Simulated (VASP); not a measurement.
# Sc5AlN6 (P-3m1) in VASP: single point with PBE

Aim: the single point of Sc5AlN6 with PBE.

Everything below comes from runs of VASP 6.6.1. Logs are shortened: lines on timing, memory, paths and dates and some standing lists are left out, and cuts for length are marked.

## (1) The cell of the first run

The structure is trigonal, space group P-3m1 (No. 164). Conventional cell: a = 3.147 Å, b = 3.147 Å, c = 15.362 Å, α = 90.00°, β = 90.00°, γ = 120.00°. Within 3.0 Å of Sc (site symmetry 3m) lie 6 N at 2.24 Å. Sc (site symmetry 3m) has 6 N at 2.24 Å and 3 Al at 3.04 Å and 9 Sc at 3.15 to 3.19 Å within 3.2 Å. Within 3.0 Å of Sc (site symmetry -3m) lie 6 N at 2.24 Å. Al (site symmetry -3m) has 6 N at 2.14 Å within 2.8 Å. N (site symmetry 3m) has 6 Sc at 2.24 Å within 3.0 Å. Within 3.0 Å of N (site symmetry 3m) lie 3 Al at 2.14 Å and 3 Sc at 2.24 Å and 3 N at 2.90 Å. Within 3.0 Å of N (site symmetry 3m) lie 6 Sc at 2.24 Å.

## (2) Single point, PBE

File INCAR:

```
SYSTEM = Sc5AlN6
PREC = Accurate
ENCUT = 520
EDIFF = 1E-6
ISMEAR = 0
SIGMA = 0.01
LREAL = .False.
LASPH = .True.
NELM = 60
ALGO = Normal
ISIF = 2
LWAVE = .False.
LCHARG = .False.
GGA = PE
NBANDS = 56
```

File KPOINTS:

```
Automatic mesh
0
Gamma
  12 12 4
  0 0 0
```

File POSCAR:

```
Sc5AlN6
1.0
    3.1471206067      0.0000000000      0.0000000000
   -1.5735603034      2.7254863942      0.0000000000
    0.0000000000      0.0000000000     15.3617850000
Sc Al N
5 1 6
Direct
    0.3333333333      0.6666666667      0.8294800000
    0.6666666667      0.3333333333      0.6587430000
    0.3333333333      0.6666666667      0.3412570000
    0.6666666667      0.3333333333      0.1705200000
    0.0000000000      0.0000000000      0.0000000000
    0.0000000000      0.0000000000      0.5000000000
    0.0000000000      0.0000000000      0.7441590000
    0.3333333333      0.6666666667      0.5736770000
    0.6666666667      0.3333333333      0.4263230000
    0.0000000000      0.0000000000      0.2558410000
    0.3333333333      0.6666666667      0.0852740000
    0.6666666667      0.3333333333      0.9147260000
```

Potentials or basis: VASP PAW PBE potentials, release 64 (Sc_sv, Al, N).

Launch:

```sh
> cat potpaw_PBE.64/Sc_sv/POTCAR potpaw_PBE.64/Al/POTCAR potpaw_PBE.64/N/POTCAR > POTCAR
> mpirun -np 1 vasp_std > vasp.out
```

OUTCAR:

```text
SYSTEM = Sc5AlN6
   PREC = Accurate
   ENCUT = 520
   EDIFF = 1E-6
   ISMEAR = 0
   LREAL = .False.
   LASPH = .True.
   NELM = 60
   ISIF = 2
   GGA = PE

 ion  position               nearest neighbor table
   1  0.333  0.667  0.829-  12 2.24  12 2.24  12 2.24   7 2.24   7 2.24   7 2.24   5 3.19   5 3.19
                             5 3.19   2 3.19   2 3.19   2 3.19
   2  0.667  0.333  0.659-   8 2.24   8 2.24   8 2.24   7 2.24   7 2.24   7 2.24   6 3.04   6 3.04
                             6 3.04   1 3.19   1 3.19   1 3.19
   3  0.333  0.667  0.341-   9 2.24   9 2.24   9 2.24  10 2.24  10 2.24  10 2.24   6 3.04   6 3.04
                             6 3.04   4 3.19   4 3.19   4 3.19
   4  0.667  0.333  0.171-  11 2.24  11 2.24  11 2.24  10 2.24  10 2.24  10 2.24   5 3.19   5 3.19
                             5 3.19   3 3.19   3 3.19   3 3.19
   5  0.000  0.000  0.000-  11 2.24  12 2.24  12 2.24  11 2.24  12 2.24  11 2.24   1 3.19   4 3.19
                             1 3.19   4 3.19   4 3.19   1 3.19
   6  0.000  0.000  0.500-   8 2.14   9 2.14   9 2.14   8 2.14   9 2.14   8 2.14   2 3.04   3 3.04
                             3 3.04   2 3.04   2 3.04   3 3.04
   7  0.000  0.000  0.744-   1 2.24   1 2.24   1 2.24   2 2.24   2 2.24   2 2.24
   8  0.333  0.667  0.574-   6 2.14   6 2.14   6 2.14   2 2.24   2 2.24   2 2.24
   9  0.667  0.333  0.426-   6 2.14   6 2.14   6 2.14   3 2.24   3 2.24   3 2.24
  10  0.000  0.000  0.256-   4 2.24   4 2.24   4 2.24   3 2.24   3 2.24   3 2.24
  11  0.333  0.667  0.085-   4 2.24   4 2.24   4 2.24   5 2.24   5 2.24   5 2.24
  12  0.667  0.333  0.915-   1 2.24   1 2.24   1 2.24   5 2.24   5 2.24   5 2.24

  LATTYP: Found a hexagonal cell.
 ALAT       =     3.1471206067
 C/A-ratio  =     4.8812190315

  Lattice vectors:

 A1 = (   3.1471206067,   0.0000000000,   0.0000000000)
 A2 = (  -1.5735603034,   2.7254863942,   0.0000000000)
 A3 = (   0.0000000000,   0.0000000000,  15.3617850000)

Analysis of symmetry for initial positions (statically):
=====================================================================
 Subroutine PRICEL returns:
 Original cell was already a primitive cell.

 Routine SETGRP: Setting up the symmetry group for a
 hexagonal supercell.

 Subroutine GETGRP returns: Found 12 space group operations
 (whereof 12 operations were pure point group operations)
 out of a pool of 24 trial point group operations.

The static configuration has the point symmetry D_3d.

Analysis of symmetry for dynamics (positions and initial velocities):
=====================================================================
 Subroutine PRICEL returns:
 Original cell was already a primitive cell.

 Routine SETGRP: Setting up the symmetry group for a
 hexagonal supercell.

 Subroutine GETGRP returns: Found 12 space group operations
 (whereof 12 operations were pure point group operations)
 out of a pool of 24 trial point group operations.

The dynamic configuration has the point symmetry D_3d.

 Subroutine INISYM returns: Found 12 space group operations
 (whereof 12 operations are pure point group operations),
 and found     1 'primitive' translations

----------------------------------------------------------------------------------------

                                     Primitive cell

  volume of cell :     131.7647

  direct lattice vectors                    reciprocal lattice vectors
     3.147120607  0.000000000  0.000000000     0.317750771  0.183453493  0.000000000
    -1.573560303  2.725486394  0.000000000     0.000000000  0.366906987  0.000000000
     0.000000000  0.000000000 15.361785000     0.000000000  0.000000000  0.065096602

  length of vectors
     3.147120607  3.147120607 15.361785000     0.366906987  0.366906987  0.065096602

  position of ions in fractional coordinates (direct lattice)
     0.333333333  0.666666667  0.829480000
     0.666666667  0.333333333  0.658743000
     0.333333333  0.666666667  0.341257000
     0.666666667  0.333333333  0.170520000
     0.000000000  0.000000000  0.000000000
     0.000000000  0.000000000  0.500000000
     0.000000000  0.000000000  0.744159000
     0.333333333  0.666666667  0.573677000
     0.666666667  0.333333333  0.426323000
     0.000000000  0.000000000  0.255841000
     0.333333333  0.666666667  0.085274000
     0.666666667  0.333333333  0.914726000

  ion indices of the primitive-cell ions
   primitive index   ion index
                 1           1
                 2           2
                 3           3
                 4           4
                 5           5
                 6           6
                 7           7
                 8           8
                 9           9
                10          10
                11          11
                12          12

----------------------------------------------------------------------------------------

 KPOINTS: Automatic mesh

Automatic generation of k-mesh.
 Grid dimensions read from file:
 generate k-points for:   12   12    4

 Generating k-lattice:

  Cartesian coordinates                     Fractional coordinates (reciprocal lattice)
     0.026479231  0.015287791  0.000000000     0.083333333  0.000000000  0.000000000
     0.000000000  0.030575582  0.000000000     0.000000000  0.083333333  0.000000000
     0.000000000  0.000000000  0.016274150     0.000000000  0.000000000  0.250000000

  Length of vectors
     0.030575582  0.030575582  0.016274150

  Shift w.r.t. Gamma in fractional coordinates (k-lattice)
     0.000000000  0.000000000  0.000000000

 Subroutine IBZKPT returns following result:
 ===========================================

 Found     69 irreducible k-points:

 Following reciprocal coordinates:
            Coordinates               Weight
  0.000000  0.000000  0.000000      1.000000
  0.083333  0.000000  0.000000      6.000000
  0.166667  0.000000  0.000000      6.000000
  0.250000  0.000000  0.000000      6.000000
  0.333333  0.000000  0.000000      6.000000
  0.416667  0.000000  0.000000      6.000000
[... 16 lines left out ...]
  0.166667  0.000000  0.250000      6.000000
  0.000000  0.166667  0.250000      6.000000
 [... further k-points ...]
   k-points           NKPTS =     69   k-points in BZ     NKDIM =     69   number of bands    NBANDS=     56
   number of dos      NEDOS =    301   number of ions     NIONS =     12
   total plane-waves  NPLWV =  69120
   dimension x,y,z NGX =    24 NGY =   24 NGZ =  120
   dimension x,y,z NGXF=    48 NGYF=   48 NGZF=  240
   ions per type =               5   1   6
   NGX,Y,Z   is equivalent  to a cutoff of  12.68, 12.68, 12.99 a.u.
   NGXF,Y,Z  is equivalent  to a cutoff of  25.36, 25.36, 25.97 a.u.
 SYSTEM =  Sc5AlN6
   PREC   = accura    normal or accurate (medium, high low for compatibility)
   ISTART =      0    job   : 0-new  1-cont  2-samecut
   ICHARG =      2    charge: 1-file 2-atom 10-const
   ISPIN  =      1    spin polarized calculation?
   LNONCOLLINEAR =      F non collinear calculations
   LSORBIT =      F    spin-orbit coupling
   LASPH  =      T    aspherical Exc in radial PAW
   ENCUT  =  520.0 eV  38.22 Ry    6.18 a.u.   5.85  5.85 28.56*2*pi/ulx,y,z
   NELM   =     60;   NELMIN=  2; NELMDL= -5     # of ELM steps
   EDIFF  = 0.1E-05   stopping-criterion for ELM
   LREAL  =      F    real-space projection
[... 7 lines left out ...]
   TEBEG  =    0.0;   TEEND  =   0.0 temperature during run
   PSTRESS=    0.0 pullay stress
   NELECT =      88.0000    total number of electrons
   NUPDOWN=      -1.0000    fix difference up-down
   EMIN   =  10.00;   EMAX   =-10.00  energy-range for DOS
   EFERMI =   0.00;   METHOD = LEGACY
   ISMEAR =     0;   SIGMA  =   0.01  broadening in eV -4-tet -1-fermi 0-gaus
   EFERMI_NEDOS =   21; number of points for ismear=-14 and -15
   IALGO  =     38    algorithm
   IMIX   =      4    mixing-type and parameters
     AMIX     =   0.40;   BMIX     =  1.00
     AMIX_MAG =   1.60;   BMIX_MAG =  1.00
  volume/ion in A,a.u.               =      10.98        74.10
  Fermi-wavevector in a.u.,A,eV,Ry     =   1.430988  2.704175 27.861017  2.047727
  Thomas-Fermi vector in A             =   2.550774
   LORBIT       =      0    0 simple, 1 ext, 2 COOP (PROOUT), +10 PAW based schemes
   GGA     = PE    functional components
   LHFCALC =     F    Hartree Fock is set to
   AEXX    =    0.0000 exact exchange contribution
   IVDW    =     0    specifies the selected vdW correction
   LEPSILON=     F    determine dielectric tensor
   LRPA    =     F    only Hartree local field effects (RPA)
 non-spin polarized calculation
 Gauss-broadening in eV      SIGMA  =   0.01
  energy-cutoff  :      520.00
  volume of cell :      131.76
 maximum number of plane-waves:      3576
   NGX = 11   NGY = 11   NGZ = 57

 number of electron      88.0000009 magnetization

 Free energy of the ion-electron system (eV)
  ---------------------------------------------------
  ext. energy  EPLUGINS =         0.00000000
  ---------------------------------------------------
  free energy    TOTEN  =      -106.06528512 eV

  energy without entropy =     -106.06528512  energy(sigma->0) =     -106.06528512

 E-fermi :   6.2324     XC(G=0): -11.9242

 val. band max:        6.1820248496   @ k =   0.0000   0.0000   0.0000
 cond. band min:       6.3002176511   @ k =   0.5000   0.0000   0.0000
 fundamental gap:      0.1181928015
 Fermi energy:         6.2324153762

 k-point     1 :       0.0000    0.0000    0.0000
  band No.  band energies     occupation
      1     -42.1855      2.00000
      2     -42.1853      2.00000
      3     -42.0464      2.00000
      4     -42.0164      2.00000
      5     -41.9801      2.00000
      6     -21.1243      2.00000
[... 1405 lines left out ...]
     55      10.3299      0.00000
     56      10.4759      0.00000

 [... further k-points ...]

------------------------ aborting loop because EDIFF is reached ----------------------------------------

  FORCE on cell =-STRESS in cart. coord.  units (eV):
  Direction    XX          YY          ZZ          XY          YZ          ZX
  --------------------------------------------------------------------------------------
  -------------------------------------------------------------------------------------
  Total        0.6746938      0.6746938      0.6939107     -0.0000000      0.0000000      0.0000000
  in kB        8.2038593      8.2038593      8.4375249     -0.0000000      0.0000000      0.0000000
  external PRESSURE =       8.2817478 kB  Pullay stress =       0.0000000 kB

 VOLUME and BASIS-vectors are now :
 -----------------------------------------------------------------------------
  energy-cutoff  :      520.00
  volume of cell :      131.76
      direct lattice vectors                 reciprocal lattice vectors
     3.147120607  0.000000000  0.000000000     0.317750771  0.183453493  0.000000000
    -1.573560303  2.725486394  0.000000000     0.000000000  0.366906987  0.000000000
     0.000000000  0.000000000 15.361785000     0.000000000  0.000000000  0.065096602

 POSITION                                       TOTAL-FORCE (eV/Angst)
 -----------------------------------------------------------------------------------
     -0.00000      1.81699     12.74229        -0.000000      0.000000     -0.003656
      1.57356      0.90850     10.11947        -0.000000      0.000000     -0.004104
     -0.00000      1.81699      5.24232         0.000000      0.000000      0.004104
      1.57356      0.90850      2.61949        -0.000000     -0.000000      0.003656
      0.00000      0.00000      0.00000         0.000000      0.000000     -0.000000
      0.00000      0.00000      7.68089         0.000000      0.000000     -0.000000
      0.00000      0.00000     11.43161        -0.000000      0.000000      0.004425
     -0.00000      1.81699      8.81270         0.000000      0.000000     -0.056950
      1.57356      0.90850      6.54908        -0.000000     -0.000000      0.056950
      0.00000      0.00000      3.93017        -0.000000      0.000000     -0.004425
     -0.00000      1.81699      1.30996         0.000000     -0.000000     -0.002602
      1.57356      0.90850     14.05182        -0.000000      0.000000      0.002602
 -----------------------------------------------------------------------------------
    total drift:                                0.000000      0.000000      0.000000

  FREE ENERGIE OF THE ION-ELECTRON SYSTEM (eV)
  ---------------------------------------------------
  free  energy   TOTEN  =      -106.0652851178 eV

  energy  without entropy=     -106.0652851178  energy(sigma->0) =     -106.06528512
```

Run time: 16 min. Hardware: 1 thread of AMD EPYC (Zen 3), shared host; peak memory 0.48 GiB.

Results:

- Free energy: -106.0653 eV
- Pressure: 0.8 GPa
- Largest force: 0.057 eV/Å
- Band gap on the k mesh: 0.12 eV (least direct gap 1.19 eV)

Forces in eV/Å, atoms in the order of the input:
```
Sc   0.000  0.000 -0.004
Sc   0.000  0.000 -0.004
Sc   0.000  0.000  0.004
Sc   0.000  0.000  0.004
Sc   0.000  0.000  0.000
Al   0.000  0.000  0.000
N    0.000  0.000  0.004
N    0.000  0.000 -0.057
N    0.000  0.000  0.057
N    0.000  0.000 -0.004
N    0.000  0.000 -0.003
N    0.000  0.000  0.003
```

Caveat: semilocal functionals underestimate gaps, and a narrow one can read as zero. A k mesh can miss the band edges.
